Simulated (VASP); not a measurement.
# Fe (Im-3m) in VASP: a series of runs

Fe is run at these levels: r2SCAN; tasks: single point.

All numbers are computed with VASP 6.6.1; they aren't measurements. Logs are shortened: lines on timing, memory, paths and dates and some standing lists are left out, and cuts for length are marked.

### Step 1. The cell of the first run

It takes space group Im-3m (No. 229, cubic). Conventional cell: a = 2.730 Å, b = 2.730 Å, c = 2.730 Å, α = 90.00°, β = 90.00°, γ = 90.00°. Within 3.1 Å of Fe (site symmetry m-3m) lie 14 Fe at 2.36 to 2.73 Å.

### Step 2. Single point, r2SCAN, non-collinear spin, zero start, spin-orbit coupling

File POSCAR:

```
Fe
1.0
   -1.3650158249      1.3650158249      1.3650158249
    1.3650158249     -1.3650158249      1.3650158249
    1.3650158249      1.3650158249     -1.3650158249
Fe
1
Direct
    0.0000000000      0.0000000000      0.0000000000
```

File INCAR.step1:

```
SYSTEM = Fe
ALGO = Normal
EDIFF = 1E-4
ENCUT = 520
GGA = PE
GGA_COMPAT = .FALSE.
ISMEAR = -1
LASPH = .TRUE.
LCHARG = .FALSE.
LMAXMIX = 4
LREAL = .FALSE.
LSORBIT = .TRUE.
LWAVE = .TRUE.
MAGMOM = 0 0 0
NBANDS = 19
NELM = 150
PREC = Accurate
SIGMA = 0.1
```

File INCAR.step2:

```
SYSTEM = Fe
ALGO = Normal
EDIFF = 1E-6
ENCUT = 520
GGA_COMPAT = .FALSE.
ISIF = 2
ISMEAR = -1
ISTART = 1
LASPH = .TRUE.
LCHARG = .TRUE.
LMAXMIX = 4
LMIXTAU = .TRUE.
LORBIT = 11
LORBMOM = .TRUE.
LREAL = .FALSE.
LSORBIT = .TRUE.
LVHAR = .TRUE.
LWAVE = .FALSE.
MAGMOM = 0 0 0
METAGGA = R2SCAN
NBANDS = 19
NELM = 150
PREC = Accurate
SIGMA = 0.1
```

File KPOINTS:

```
k-points
0
G
  16 16 16
  0 0 0
```

Potentials or basis: VASP PAW PBE potentials, release 64 (Fe).

Run with:

```bash
cat potpaw_PBE.64/Fe/POTCAR > POTCAR
cp INCAR.step1 INCAR
mpirun -np 1 vasp_ncl > vasp.out
cp INCAR.step2 INCAR
mpirun -np 1 vasp_ncl > vasp.out
```

OUTCAR:

```text
SYSTEM = Fe
   EDIFF = 1E-6
   ENCUT = 520
   ISIF = 2
   ISMEAR = -1
   ISTART = 1
   LASPH = .TRUE.
   LORBIT = 11
   LREAL = .FALSE.
   LSORBIT = .TRUE.
   METAGGA = R2SCAN
   NELM = 150
   PREC = Accurate

 ion  position               nearest neighbor table
   1  0.000  0.000  0.000-

  LATTYP: Found a body centered cubic cell.
 ALAT       =     2.7300316498

  Lattice vectors:

 A1 = (  -1.3650158249,   1.3650158249,   1.3650158249)
 A2 = (   1.3650158249,  -1.3650158249,   1.3650158249)
 A3 = (   1.3650158249,   1.3650158249,  -1.3650158249)

Analysis of symmetry for initial positions (statically):
=====================================================================
 Subroutine PRICEL returns:
 Original cell was already a primitive cell.

 Routine SETGRP: Setting up the symmetry group for a
 body centered cubic supercell.

 Subroutine GETGRP returns: Found 48 space group operations
 (whereof 48 operations were pure point group operations)
 out of a pool of 48 trial point group operations.

The static configuration has the point symmetry O_h .

Analysis of symmetry for dynamics (positions and initial velocities):
=====================================================================
 Subroutine PRICEL returns:
 Original cell was already a primitive cell.

 Routine SETGRP: Setting up the symmetry group for a
 body centered cubic supercell.

 Subroutine GETGRP returns: Found 48 space group operations
 (whereof 48 operations were pure point group operations)
 out of a pool of 48 trial point group operations.

The dynamic configuration has the point symmetry O_h .

Analysis of structural, dynamic, and magnetic symmetry:
=====================================================================
 Subroutine PRICEL returns:
 Original cell was already a primitive cell.

 Routine SETGRP: Setting up the symmetry group for a
 body centered cubic supercell.

 Subroutine GETGRP returns: Found 48 space group operations
 (whereof 48 operations were pure point group operations)
 out of a pool of 48 trial point group operations.

The overall configuration has the point symmetry O_h .

 Subroutine INISYM returns: Found 48 space group operations
 (whereof 48 operations are pure point group operations),
 and found     1 'primitive' translations

[... 139 lines left out ...]
  energy without entropy =      -13.25849830  energy(sigma->0) =      -13.30568799

 E-fermi :   6.9699     XC(G=0): -15.0366

 val. band max:        6.9615817111   @ k =   0.1875   0.1250   0.1250
 cond. band min:       6.9702230618   @ k =  -0.3125   0.3125   0.1875
 fundamental gap:      0.0086413508
 Fermi energy:         6.9699444642

 k-point     1 :       0.0000    0.0000    0.0000
  band No.  band energies     occupation
      1      -2.6292      1.00000
      2      -2.6292      1.00000
      3       4.9272      1.00000
      4       4.9272      1.00000
      5       4.9272      1.00000
      6       4.9272      1.00000
[... 505 lines left out ...]
      6       4.2982      1.00000
[... 11 lines left out ...]
     18      30.1767      0.00000
     19      35.6329      0.00000

 [... further k-points ...]
[... 5 lines left out ...]
  --------------------------------------------------------------------------------------
  -------------------------------------------------------------------------------------
  Total        0.0511907      0.0511907      0.0511907      0.0000000      0.0000000     -0.0000000
  in kB        8.0617345      8.0617345      8.0617345      0.0000000      0.0000000     -0.0000000
  external PRESSURE =       8.0617345 kB  Pullay stress =       0.0000000 kB

 VOLUME and BASIS-vectors are now :
 -----------------------------------------------------------------------------
  energy-cutoff  :      520.00
  volume of cell :       10.17
      direct lattice vectors                 reciprocal lattice vectors
    -1.365015825  1.365015825  1.365015825     0.000000000  0.366296120  0.366296120
     1.365015825 -1.365015825  1.365015825     0.366296120  0.000000000  0.366296120
     1.365015825  1.365015825 -1.365015825     0.366296120  0.366296120  0.000000000

 POSITION                                       TOTAL-FORCE (eV/Angst)
 -----------------------------------------------------------------------------------
      0.00000      0.00000      0.00000         0.000000     -0.000000      0.000000
 -----------------------------------------------------------------------------------
    total drift:                                0.000000     -0.000000      0.000000

  FREE ENERGIE OF THE ION-ELECTRON SYSTEM (eV)
  ---------------------------------------------------
  free  energy   TOTEN  =       -13.3528776822 eV

  energy  without entropy=      -13.2584982976  energy(sigma->0) =      -13.30568799

 orbital moment (x)

 # of ion     p       d       tot
 ----------------------------------------
  1         0.000  -0.000  -0.000
 ----------------------------------------
            0.000  -0.000  -0.000

 orbital moment (y)

 # of ion     p       d       tot
 ----------------------------------------
  1         0.000  -0.000  -0.000
 ----------------------------------------
            0.000  -0.000  -0.000

 orbital moment (z)

 # of ion     p       d       tot
 ----------------------------------------
  1         0.000   0.000   0.000
 ----------------------------------------
            0.000   0.000   0.000

 Spin-Orbit-Coupling matrix elements

 Ion:    1  E_soc:     -0.0154257
 l=   1
     0.0000000    -0.0003490    -0.0003490
    -0.0003490     0.0000000    -0.0003490
    -0.0003490    -0.0003490     0.0000000
 l=   2
     0.0000000    -0.0002153     0.0000000    -0.0002153    -0.0020066
    -0.0002153     0.0000000    -0.0015049    -0.0002153    -0.0005016
     0.0000000    -0.0015049     0.0000000    -0.0015049     0.0000000
    -0.0002153    -0.0002153    -0.0015049     0.0000000    -0.0005016
    -0.0020066    -0.0005016     0.0000000    -0.0005016     0.0000000
 l=   3
     0.0000000     0.0000000     0.0000000     0.0000000     0.0000000     0.0000000     0.0000000
     0.0000000     0.0000000     0.0000000     0.0000000     0.0000000     0.0000000     0.0000000
     0.0000000     0.0000000     0.0000000     0.0000000     0.0000000     0.0000000     0.0000000
     0.0000000     0.0000000     0.0000000     0.0000000     0.0000000     0.0000000     0.0000000
     0.0000000     0.0000000     0.0000000     0.0000000     0.0000000     0.0000000     0.0000000
     0.0000000     0.0000000     0.0000000     0.0000000     0.0000000     0.0000000     0.0000000
     0.0000000     0.0000000     0.0000000     0.0000000     0.0000000     0.0000000     0.0000000

 total charge

# of ion       s       p       d       tot
------------------------------------------
    1        0.535   0.653   6.335   7.524

 magnetization (x)

# of ion       s       p       d       tot
------------------------------------------
    1        0.000   0.000  -0.000  -0.000

 magnetization (y)

# of ion       s       p       d       tot
------------------------------------------
    1       -0.000   0.000   0.000   0.000

 magnetization (z)

# of ion       s       p       d       tot
------------------------------------------
    1       -0.000  -0.000  -0.000  -0.000
```

OUTCAR.step1:

```text
SYSTEM = Fe
   EDIFF = 1E-4
   ENCUT = 520
   GGA = PE
   ISMEAR = -1
[... 792 lines left out ...]
     0.0000000     0.0000000     0.0000000     0.0000000     0.0000000     0.0000000     0.0000000
     0.0000000     0.0000000     0.0000000     0.0000000     0.0000000     0.0000000     0.0000000
     0.0000000     0.0000000     0.0000000     0.0000000     0.0000000     0.0000000     0.0000000
     0.0000000     0.0000000     0.0000000     0.0000000     0.0000000     0.0000000     0.0000000
     0.0000000     0.0000000     0.0000000     0.0000000     0.0000000     0.0000000     0.0000000
     0.0000000     0.0000000     0.0000000     0.0000000     0.0000000     0.0000000     0.0000000

=======================================================================

 ========================================================
```

OSZICAR.step1:

```text
N       E                     dE             d eps       ncg     rms          rms(c)
DAV:   1     0.360847006256E+02    0.36085E+02   -0.36075E+03  6150   0.113E+03
DAV:   2    -0.754426708783E+01   -0.43629E+02   -0.38326E+02  5537   0.203E+02
DAV:   3    -0.922630467464E+01   -0.16820E+01   -0.15748E+01  6093   0.490E+01
DAV:   4    -0.923977663950E+01   -0.13472E-01   -0.13455E-01  6164   0.406E+00
DAV:   5    -0.923991548820E+01   -0.13885E-03   -0.13885E-03  6075   0.390E-01    0.124E+01
DAV:   6    -0.790201055016E+01    0.13379E+01   -0.29262E+00  6002   0.541E+01    0.193E+00
DAV:   7    -0.783517219960E+01    0.66838E-01   -0.24330E-01  6323   0.127E+01    0.109E+00
DAV:   8    -0.781939847952E+01    0.15774E-01   -0.23049E-03  8053   0.103E+00    0.413E-01
DAV:   9    -0.781675956316E+01    0.26389E-02   -0.36065E-04  6596   0.260E-01    0.140E-01
DAV:  10    -0.781649874153E+01    0.26082E-03   -0.10568E-04  5238   0.148E-01    0.366E-02
DAV:  11    -0.781650214703E+01   -0.34055E-05   -0.44132E-06  2863   0.267E-02
   1 F= -.78165021E+01 E0= -.77657158E+01  d E =-.101573E+00  mag=    -0.0000    -0.0000    -0.0000
```

Wall time 3.4 min (1 thread of AMD EPYC 9R45 (Zen 5), shared host); peak memory 0.16 GiB.

Results:

| Item | Value |
| --- | --- |
| Free energy | -13.3529 eV |
| Pressure | 0.8 GPa |
| Net moment | 0.00 μB per cell |
| Valence electrons inside the program's atomic spheres | Fe 7.52 |

Moments on the atoms (μB; x, y, z):
```
Fe  0.00 0.00 0.00
```

Caveat: the PAW data sets were made with another functional, which shifts forces and pressure a little.

### Step 3. Single point, r2SCAN

File POSCAR:

```
Fe
1.0
   -1.3650158294      1.3650158294      1.3650158294
    1.3650158294     -1.3650158294      1.3650158294
    1.3650158294      1.3650158294     -1.3650158294
Fe
1
Direct
    0.0000000000      0.0000000000      0.0000000000
```

File INCAR.step1:

```
SYSTEM = Fe
PREC = Accurate
ENCUT = 520
ISMEAR = -1
SIGMA = 0.1
LREAL = .FALSE.
LASPH = .TRUE.
NELM = 60
NBANDS = 10
GGA = PE
ALGO = Normal
EDIFF = 1E-4
LWAVE = .TRUE.
LCHARG = .FALSE.
```

File INCAR.step2:

```
SYSTEM = Fe
PREC = Accurate
ENCUT = 520
EDIFF = 1E-7
ISMEAR = -1
SIGMA = 0.1
LREAL = .FALSE.
LASPH = .TRUE.
NELM = 60
ALGO = Normal
ISIF = 2
LWAVE = .FALSE.
LCHARG = .FALSE.
METAGGA = R2SCAN
LMIXTAU = .TRUE.
NBANDS = 10
ISTART = 1
```

File KPOINTS:

```
Automatic mesh
0
G
  16 16 16
  0 0 0
```

Potentials or basis: VASP PAW PBE potentials, release 64 (Fe).

Run with:

```bash
cat potpaw_PBE.64/Fe/POTCAR > POTCAR
cp INCAR.step1 INCAR
mpirun -np 1 vasp_std > vasp.out
cp INCAR.step2 INCAR
mpirun -np 1 vasp_std > vasp.out
```

It took 89 s on 1 thread of Intel Xeon 8259CL, shared host; peak memory 0.13 GiB.

The run converged. Its results:

* Free energy: -13.3451 eV
* Pressure: 0.7 GPa
* Band gap on the k mesh: zero (band 4 reaches 7.99 eV, above the bottom of band 5 at 5.86 eV)

Levels at points of the mesh, in eV from the Fermi level:
```
           k point  band 1  band 2  band 3  band 4  band 5  band 6  band 7  band 8
(0.00, 0.00, 0.00)   -9.60   -2.01   -2.01   -2.01    0.00    0.00   27.17   27.17
(0.50, 0.00, 0.00)   -5.36   -3.43   -0.06    0.28    0.36    1.36    9.17   20.17
(0.50, 0.50, 0.50)   -5.07   -5.07    1.02    1.02    1.02   11.31   11.31   11.31
```

Caveat: the PAW data sets were made with another functional, which shifts forces and pressure a little; the run has no spin polarisation.

### Step 4. Single point, r2SCAN

POSCAR is that of step 3.

File INCAR.step1:

```
  ALGO = Normal
  EDIFF = 1E-4
  ENCUT = 520
  GGA = PE
  ISMEAR = 0
  LASPH = T
  LCHARG = F
  LREAL = F
  LWAVE = T
  NBANDS = 10
  NELM = 60
  PREC = Accurate
  SIGMA = 0.01
```

File INCAR.step2:

```
  ALGO = Normal
  EDIFF = 1E-6
  ENCUT = 520
  ISIF = 2
  ISMEAR = 0
  ISTART = 1
  LASPH = T
  LCHARG = F
  LMIXTAU = T
  LREAL = F
  LWAVE = F
  METAGGA = R2SCAN
  NBANDS = 10
  NELM = 60
  PREC = Accurate
  SIGMA = 0.01
```

File KPOINTS:

```
k-points
0
Gamma
  16 16 16
```

Run with:

```bash
cat potpaw_PBE.64/Fe/POTCAR > POTCAR
cp INCAR.step1 INCAR
mpirun -np 1 vasp_std > vasp.out
cp INCAR.step2 INCAR
mpirun -np 1 vasp_std > vasp.out
```

It took 94 s on 1 thread of Intel Xeon 8259CL, shared host; peak memory 0.13 GiB.

It converged, with:

```yaml
Free_energy: -13.2980 eV
Pressure: -0.2 GPa
Band_gap_on_the_k_mesh: zero (band 4 reaches 7.96 eV, above the bottom of band 5 at 5.84 eV)
```

Levels at points of the mesh, in eV from the Fermi level:
```tsv
k point	band 1	band 2	band 3	band 4	band 5	band 6	band 7	band 8	band 9
(0.00, 0.00, 0.00)	-9.59	-2.03	-2.03	-2.03	0.01	0.01	27.18	27.18	27.18
(0.50, 0.00, 0.00)	-5.36	-3.44	-0.05	0.29	0.36	1.34	9.16	20.17	23.39
(0.50, 0.50, 0.50)	-5.05	-5.05	1.00	1.00	1.00	11.31	11.31	11.31	17.60
```

Caveat: the PAW data sets were made with another functional, which shifts forces and pressure a little; the run has no spin polarisation. Spin polarisation is off, so any magnetic state and its effect on volume and gap are missing.

### Step 5. Single point, r2SCAN

POSCAR is that of step 4.

File INCAR.step1:

```
PREC = Accurate
ENCUT = 520
ISMEAR = 0
SIGMA = 0.03
LREAL = False
LASPH = True
NELM = 60
NBANDS = 10
GGA = PE
ALGO = Normal
EDIFF = 1E-4
LWAVE = True
LCHARG = False
```

File INCAR.step2:

```
PREC = Accurate
ENCUT = 520
EDIFF = 1E-7
ISMEAR = 0
SIGMA = 0.03
LREAL = False
LASPH = True
NELM = 60
ALGO = Normal
ISIF = 2
LWAVE = False
LCHARG = False
METAGGA = R2SCAN
LMIXTAU = True
NBANDS = 10
ISTART = 1
```

File KPOINTS:

```
regular mesh
0
Gamma
  16 16 16
```

Run with:

```bash
cat potpaw_PBE.64/Fe/POTCAR > POTCAR
cp INCAR.step1 INCAR
mpirun -np 1 vasp_std > vasp.out
cp INCAR.step2 INCAR
mpirun -np 1 vasp_std > vasp.out
```

Wall time 1.7 min (1 thread of Intel Xeon 8259CL, shared host); peak memory 0.13 GiB.

The run converged. Its results:

```yaml
Free_energy: -13.2986 eV
Pressure: -0.2 GPa
Band_gap_on_the_k_mesh: zero (band 4 reaches 7.96 eV, above the bottom of band 5 at 5.84 eV)
```

Levels at points of the mesh, in eV from the Fermi level:
| k point | band 1 | band 2 | band 3 | band 4 | band 5 | band 6 | band 7 | band 8 | band 9 |
| --- | --- | --- | --- | --- | --- | --- | --- | --- | --- |
| (0.00, 0.00, 0.00) | -9.60 | -2.03 | -2.03 | -2.03 | 0.01 | 0.01 | 27.18 | 27.18 | 27.18 |
| (0.50, 0.00, 0.00) | -5.36 | -3.44 | -0.06 | 0.28 | 0.36 | 1.34 | 9.16 | 20.17 | 23.39 |
| (0.50, 0.50, 0.50) | -5.06 | -5.06 | 1.00 | 1.00 | 1.00 | 11.31 | 11.31 | 11.31 | 17.59 |

Caveat: the PAW data sets were made with another functional, which shifts forces and pressure a little; the run has no spin polarisation. Spin polarisation is off, so any magnetic state and its effect on volume and gap are missing.

### Step 6. Single point, r2SCAN

POSCAR is that of step 5.

File INCAR.step1:

```
SYSTEM = Fe
PREC = Accurate
ENCUT = 520
ISMEAR = 0
SIGMA = 0.1
LREAL = .FALSE.
LASPH = .TRUE.
NELM = 100
NBANDS = 10
GGA = PE
ALGO = Normal
EDIFF = 1E-4
LWAVE = .TRUE.
LCHARG = .FALSE.
```

File INCAR.step2:

```
SYSTEM = Fe
PREC = Accurate
ENCUT = 520
EDIFF = 1E-6
ISMEAR = 0
SIGMA = 0.1
LREAL = .FALSE.
LASPH = .TRUE.
NELM = 100
ALGO = Normal
ISIF = 2
LWAVE = .FALSE.
LCHARG = .FALSE.
METAGGA = R2SCAN
LMIXTAU = .TRUE.
NBANDS = 10
ISTART = 1
```

File KPOINTS:

```
regular mesh
0
G
  16 16 16
  0 0 0
```

Potentials or basis: VASP PAW PBE potentials, release 64 (Fe).

Run with:

```bash
cat potpaw_PBE.64/Fe/POTCAR > POTCAR
cp INCAR.step1 INCAR
mpirun -np 1 vasp_std > vasp.out
cp INCAR.step2 INCAR
mpirun -np 1 vasp_std > vasp.out
```

It took 82 s on 1 thread of Intel Xeon 8259CL, shared host; peak memory 0.13 GiB.

The run converged. Its results:

* Free energy: -13.3050 eV
* Pressure: -0.1 GPa
* Band gap on the k mesh: zero (band 4 reaches 7.97 eV, above the bottom of band 5 at 5.84 eV)

Levels at points of the mesh, in eV from the Fermi level:
```
           k point  band 1  band 2  band 3  band 4  band 5  band 6  band 7  band 8  band 9
(0.00, 0.00, 0.00)   -9.60   -2.02   -2.02   -2.02    0.00    0.00   27.18   27.18   27.18
(0.50, 0.00, 0.00)   -5.36   -3.44   -0.06    0.28    0.36    1.34    9.16   20.17   23.38
(0.50, 0.50, 0.50)   -5.06   -5.06    1.00    1.00    1.00   11.31   11.31   11.31   17.59
```

Caveat: the PAW data sets were made with another functional, which shifts forces and pressure a little; the run has no spin polarisation. Spin polarisation is off, so any magnetic state and its effect on volume and gap are missing.

### Step 7. Overview

```tsv
spin	smearing	gap on the mesh (eV)	pressure (GPa)
non-collinear, zero start, SOC	fermi-dirac 0.1 eV	-	0.8
off	fermi-dirac 0.1 eV	none	0.7
off	gaussian 0.01 eV	none	-0.2
off	gaussian 0.03 eV	none	-0.2
off	gaussian 0.1 eV	none	-0.1
```

Alike in all rows: task single point; level r2SCAN; potentials or basis VASP PAW PBE potentials, release 64 (Fe); cell as given; k mesh 16 × 16 × 16; cutoff (eV) 520.

Every run on the cell as given and a fine mesh finds a metal.

Caveats: the PAW data sets were made with another functional, which shifts forces and pressure a little.

Absolute energies hang on the potentials; compare differences alone.
